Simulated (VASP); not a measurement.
# SiBN2 (P6/mmm) in VASP: relaxation of cell and atoms with PBE

Aim: the relaxation of cell and atoms of SiBN2 with PBE.

Everything below comes from runs of VASP 6.6.1. Logs are shortened: lines on timing, memory, paths and dates and some standing lists are left out, and cuts for length are marked.

## 1. The cell of the first run

Symmetry: P6/mmm, No. 191, hexagonal system. The conventional cell has a = 3.739 Å, b = 3.739 Å, c = 3.438 Å, α = 90.00°, β = 90.00°, γ = 120.00°. Si (site symmetry 6/mmm) has 2 B at 1.72 Å within 2.3 Å. B (site symmetry 6/mmm) has 2 Si at 1.72 Å and 6 N at 2.16 Å within 2.3 Å. Within 2.9 Å of N (site symmetry -6m2) lie 3 B at 2.16 Å and 3 N at 2.16 Å and 6 Si at 2.76 Å.

The cell was generated, and may not be a known phase.

## 2. Relaxation of cell and atoms, PBE

INCAR

```
PREC     = Accurate       # precision mode
ENCUT    = 600            # plane-wave cutoff, eV
EDIFF    = 1E-7           # SCF threshold, eV
ISMEAR   = 0              # smearing method
SIGMA    = 0.2            # smearing width, eV
LREAL    = F              # projectors in reciprocal space
LASPH    = T              # aspherical terms in the spheres
NELM     = 120            # most SCF steps
ALGO     = Normal         # electronic algorithm
ISIF     = 3              # what is computed and relaxed
LWAVE    = F              # write WAVECAR
LCHARG   = F              # write CHGCAR
GGA      = PE             # functional
IBRION   = 2              # ionic algorithm
NSW      = 36             # ionic steps
EDIFFG   = -0.08          # ionic threshold
GGA_COMPAT= F            
NELMIN   = 4
```

KPOINTS

```
regular mesh
0
Gamma
  6 6 6
```

POSCAR

```
SiBN2
1.0
    3.7391719400      0.0000000000      0.0000000000
   -1.8695859700      3.2382178900      0.0000000000
    0.0000000000      0.0000000000      3.4376515500
Si B N
1 1 2
Direct
    0.0000000000      0.0000000000      0.0000000000
    0.0000000000      0.0000000000      0.5000000000
    0.3333333300      0.6666666700      0.5000000000
    0.6666666700      0.3333333300      0.5000000000
```

Potentials or basis: VASP PAW PBE potentials, release 64 (Si, B, N).

The run is started by

```bash
$ cat potpaw_PBE.64/Si/POTCAR potpaw_PBE.64/B/POTCAR potpaw_PBE.64/N/POTCAR > POTCAR
$ mpirun -np 1 vasp_std > vasp.out
```

OUTCAR:

```text
PREC = Accurate
   ENCUT = 600
   EDIFF = 1E-7
   ISMEAR = 0
   LREAL = F
   LASPH = T
   NELM = 120
   ISIF = 3
   GGA = PE
   IBRION = 2
   NSW = 36
   EDIFFG = -0.08
   NELMIN = 4

 ion  position               nearest neighbor table
   1  0.000  0.000  0.000-   2 1.72   2 1.72
   2  0.000  0.000  0.500-   1 1.72   1 1.72
   3  0.333  0.667  0.500-
   4  0.667  0.333  0.500-

  LATTYP: Found a hexagonal cell.
 ALAT       =     3.7391719400
 C/A-ratio  =     0.9193617210

  Lattice vectors:

 A1 = (   3.7391719400,   0.0000000000,   0.0000000000)
 A2 = (  -1.8695859700,   3.2382178900,   0.0000000000)
 A3 = (   0.0000000000,   0.0000000000,   3.4376515500)

Analysis of symmetry for initial positions (statically):
=====================================================================
 Subroutine PRICEL returns:
 Original cell was already a primitive cell.

 Routine SETGRP: Setting up the symmetry group for a
 hexagonal supercell.

 Subroutine GETGRP returns: Found 24 space group operations
 (whereof 24 operations were pure point group operations)
 out of a pool of 24 trial point group operations.

The static configuration has the point symmetry D_6h.

Analysis of symmetry for dynamics (positions and initial velocities):
=====================================================================
 Subroutine PRICEL returns:
 Original cell was already a primitive cell.

 Routine SETGRP: Setting up the symmetry group for a
 hexagonal supercell.

 Subroutine GETGRP returns: Found 24 space group operations
 (whereof 24 operations were pure point group operations)
 out of a pool of 24 trial point group operations.

The dynamic configuration has the point symmetry D_6h.

 Subroutine INISYM returns: Found 24 space group operations
 (whereof 24 operations are pure point group operations),
 and found     1 'primitive' translations

----------------------------------------------------------------------------------------

                                     Primitive cell

  volume of cell :      41.6240

  direct lattice vectors                    reciprocal lattice vectors
     3.739171940  0.000000000  0.000000000     0.267438892  0.154405916  0.000000000
    -1.869585970  3.238217890  0.000000000     0.000000000  0.308811832  0.000000000
     0.000000000  0.000000000  3.437651550     0.000000000  0.000000000  0.290896266

  length of vectors
     3.739171940  3.739171941  3.437651550     0.308811832  0.308811832  0.290896266

  position of ions in fractional coordinates (direct lattice)
     0.000000000  0.000000000  0.000000000
     0.000000000  0.000000000  0.500000000
     0.333333330  0.666666670  0.500000000
     0.666666670  0.333333330  0.500000000

  ion indices of the primitive-cell ions
   primitive index   ion index
                 1           1
                 2           2
                 3           3
                 4           4

----------------------------------------------------------------------------------------

 KPOINTS: regular mesh

Automatic generation of k-mesh.
 Grid dimensions read from file:
 generate k-points for:    6    6    6

 Generating k-lattice:

  Cartesian coordinates                     Fractional coordinates (reciprocal lattice)
     0.044573149  0.025734319  0.000000000     0.166666667 -0.000000000  0.000000000
     0.000000000  0.051468639  0.000000000     0.000000000  0.166666667  0.000000000
     0.000000000  0.000000000  0.048482711     0.000000000  0.000000000  0.166666667

  Length of vectors
     0.051468639  0.051468639  0.048482711

  Shift w.r.t. Gamma in fractional coordinates (k-lattice)
     0.000000000  0.000000000  0.000000000

 Subroutine IBZKPT returns following result:
 ===========================================

 Found     28 irreducible k-points:

 Following reciprocal coordinates:
            Coordinates               Weight
  0.000000  0.000000  0.000000      1.000000
  0.166667  0.000000  0.000000      6.000000
  0.333333 -0.000000  0.000000      6.000000
  0.500000  0.000000  0.000000      3.000000
  0.166667  0.166667  0.000000      6.000000
  0.333333  0.166667  0.000000     12.000000
[... 16 lines left out ...]
  0.166667  0.000000  0.500000      6.000000
  0.333333 -0.000000  0.500000      6.000000
 [... further k-points ...]
   k-points           NKPTS =     28   k-points in BZ     NKDIM =     28   number of bands    NBANDS=     12
   number of dos      NEDOS =    301   number of ions     NIONS =      4
   total plane-waves  NPLWV =  25200
   dimension x,y,z NGX =    30 NGY =   30 NGZ =   28
   dimension x,y,z NGXF=    60 NGYF=   60 NGZF=   56
   ions per type =               1   1   2
   NGX,Y,Z   is equivalent  to a cutoff of  13.34, 13.34, 13.54 a.u.
   NGXF,Y,Z  is equivalent  to a cutoff of  26.68, 26.68, 27.08 a.u.
 SYSTEM =  unknown system
   PREC   = accura    normal or accurate (medium, high low for compatibility)
   ISTART =      0    job   : 0-new  1-cont  2-samecut
   ICHARG =      2    charge: 1-file 2-atom 10-const
   ISPIN  =      1    spin polarized calculation?
   LNONCOLLINEAR =      F non collinear calculations
   LSORBIT =      F    spin-orbit coupling
   LASPH  =      T    aspherical Exc in radial PAW
   ENCUT  =  600.0 eV  44.10 Ry    6.64 a.u.   7.47  7.47  6.87*2*pi/ulx,y,z
   NELM   =    120;   NELMIN=  4; NELMDL= -5     # of ELM steps
   EDIFF  = 0.1E-06   stopping-criterion for ELM
   LREAL  =      F    real-space projection
   EDIFFG = -.8E-01   stopping-criterion for IOM
   NSW    =     36    number of steps for IOM
   IBRION =      2    ionic relax: 0-MD 1-quasi-New 2-CG
   NFREE  =      1    steps in history (QN), initial steepest desc. (CG)
   ISIF   =      3    stress and relaxation
   ISYM   =      2    0-nonsym 1-usesym 2-fastsym
   POTIM  = 0.5000    time-step for ionic-motion
   TEBEG  =    0.0;   TEEND  =   0.0 temperature during run
   PSTRESS=    0.0 pullay stress
   NELECT =      17.0000    total number of electrons
   NUPDOWN=      -1.0000    fix difference up-down
   EMIN   =  10.00;   EMAX   =-10.00  energy-range for DOS
   EFERMI =   0.00;   METHOD = LEGACY
   ISMEAR =     0;   SIGMA  =   0.20  broadening in eV -4-tet -1-fermi 0-gaus
   EFERMI_NEDOS =   21; number of points for ismear=-14 and -15
   IALGO  =     38    algorithm
   IMIX   =      4    mixing-type and parameters
     AMIX     =   0.40;   BMIX     =  1.00
     AMIX_MAG =   1.60;   BMIX_MAG =  1.00
  volume/ion in A,a.u.               =      10.41        70.22
  Fermi-wavevector in a.u.,A,eV,Ry     =   1.214628  2.295314 20.072969  1.475322
  Thomas-Fermi vector in A             =   2.350042
   LORBIT       =      0    0 simple, 1 ext, 2 COOP (PROOUT), +10 PAW based schemes
   GGA     = PE    functional components
   LHFCALC =     F    Hartree Fock is set to
   AEXX    =    0.0000 exact exchange contribution
   IVDW    =     0    specifies the selected vdW correction
   LEPSILON=     F    determine dielectric tensor
   LRPA    =     F    only Hartree local field effects (RPA)
 conjugate gradient relaxation of ions
 non-spin polarized calculation
 Gauss-broadening in eV      SIGMA  =   0.20
  energy-cutoff  :      600.00
  volume of cell :       41.62
 maximum number of plane-waves:      1406
 NGX is ok and might be reduce to    30

--------------------------------------- Ionic step        1  -------------------------------------------

 number of electron      16.9999999 magnetization

 Free energy of the ion-electron system (eV)
  ---------------------------------------------------
  ext. energy  EPLUGINS =         0.00000000
  ---------------------------------------------------
  free energy    TOTEN  =       -18.39276224 eV

  energy without entropy =      -18.34690059  energy(sigma->0) =      -18.36983142

------------------------ aborting loop because EDIFF is reached ----------------------------------------

  FORCE on cell =-STRESS in cart. coord.  units (eV):
  Direction    XX          YY          ZZ          XY          YZ          ZX
  --------------------------------------------------------------------------------------
  -------------------------------------------------------------------------------------
  Total       -2.6329133     -2.6329133     15.5166729      0.0000000     -0.0000000      0.0000000
  in kB     -101.3453391   -101.3453392    597.2633027      0.0000000     -0.0000000      0.0000000
  external PRESSURE =     131.5242081 kB  Pullay stress =       0.0000000 kB
[... 175 lines left out ...]
  energy  without entropy=      -19.3954252937  energy(sigma->0) =      -19.41629658

--------------------------------------- Ionic step        6  -------------------------------------------

 number of electron      17.0000002 magnetization

 Free energy of the ion-electron system (eV)
  ---------------------------------------------------
  ext. energy  EPLUGINS =         0.00000000
  ---------------------------------------------------
  free energy    TOTEN  =       -19.44313728 eV

  energy without entropy =      -19.40002271  energy(sigma->0) =      -19.42158000

 E-fermi :   6.3193     XC(G=0): -11.1377

 val. band max:        6.2948462001   @ k =   0.5000   0.0000   0.1667
 cond. band min:       6.3684993124   @ k =   0.3333  -0.0000   0.1667
 fundamental gap:      0.0736531123
 Fermi energy:         6.3193223070

 k-point     1 :       0.0000    0.0000    0.0000
  band No.  band energies     occupation
      1     -12.0950      2.00000
      2      -3.3094      2.00000
      3      -1.1541      2.00000
      4      -0.6971      2.00000
      5       1.4691      2.00000
      6       1.4691      2.00000
      7       2.8449      2.00000
      8       2.8449      2.00000
      9       6.1777      1.68334
     10       7.0881      0.00000
     11       7.0927      0.00000
     12      11.4933      0.00000
[... 331 lines left out ...]
 k-point    24 :       0.3333   -0.0000    0.5000
  band No.  band energies     occupation
      1     -10.5585      2.00000
      2      -6.4079      2.00000
      3      -2.8611      2.00000
      4      -0.9292      2.00000
      5      -0.6815      2.00000
      6       2.4169      2.00000
      7       5.1214      2.00000
      8       5.4679      2.00000
      9       7.3593      0.00000
     10       8.4713      0.00000
     11       8.6617      0.00000
     12       8.7067      0.00000

 [... further k-points ...]

------------------------ aborting loop because EDIFF is reached ----------------------------------------

  FORCE on cell =-STRESS in cart. coord.  units (eV):
  Direction    XX          YY          ZZ          XY          YZ          ZX
  --------------------------------------------------------------------------------------
  -------------------------------------------------------------------------------------
  Total       -0.0011764     -0.0011764      0.2023942     -0.0000000     -0.0000000      0.0000000
  in kB       -0.0457363     -0.0457363      7.8684501     -0.0000000     -0.0000000      0.0000000
  external PRESSURE =       2.5923258 kB  Pullay stress =       0.0000000 kB
[... 19 lines left out ...]
  FREE ENERGIE OF THE ION-ELECTRON SYSTEM (eV)
  ---------------------------------------------------
  free  energy   TOTEN  =       -19.4431372795 eV

  energy  without entropy=      -19.4000227122  energy(sigma->0) =      -19.42158000

 reached required accuracy - stopping structural energy minimisation
```

Wall time 81 s (1 thread of Intel Xeon 8481C, shared host); peak memory 0.17 GiB.

Results:

| Item | Value |
| --- | --- |
| Free energy | -19.4431 eV |
| Relaxed volume | 10.30 Å³/atom |
| Relaxed cell | a = 3.474 Å, b = 3.474 Å, c = 3.943 Å, α = 90.00°, β = 90.00°, γ = 120.00° |
| Space group after relaxing (to 0.1 Å) | P6/mmm (No. 191) |
| Energy gained by relaxing | 262.6 meV/atom |
| Ionic steps | 6 |
| Pressure after relaxing | 0.3 GPa |
| Band gap on the k mesh | zero (an odd number of electrons rules out a gap without spin polarisation) |

Step by step:
| step | energy change (eV) | largest force (eV/Å) | pressure (GPa) | volume (Å³) |
| --- | --- | --- | --- | --- |
| 1 | 0.0000 | 0.0000 | 13.15 | 41.62 |
| 2 | -0.8375 | 0.0000 | -12.30 | 46.33 |
| 3 | -0.8922 | 0.0000 | -8.41 | 45.02 |
| 4 | -1.0373 | 0.0000 | -1.13 | 41.81 |
| 5 | -1.0444 | 0.0000 | 1.21 | 41.02 |
| 6 | -1.0504 | 0.0000 | 0.26 | 41.21 |

Final structure:
```
Si B N
1.0
     3.47420    0.00000    0.00000
    -1.73710    3.00875    0.00000
     0.00000    0.00000    3.94256
Si B N
1 1 2
Direct
  0.00000 0.00000 0.00000
  0.00000 0.00000 0.50000
  0.33333 0.66667 0.50000
  0.66667 0.33333 0.50000
```

Caveat: an odd number of electrons without spin polarisation forces a metal; a magnetic or distorted state may lie lower.

The gap in the log of VASP goes by the Fermi energy; the results here count the filled bands.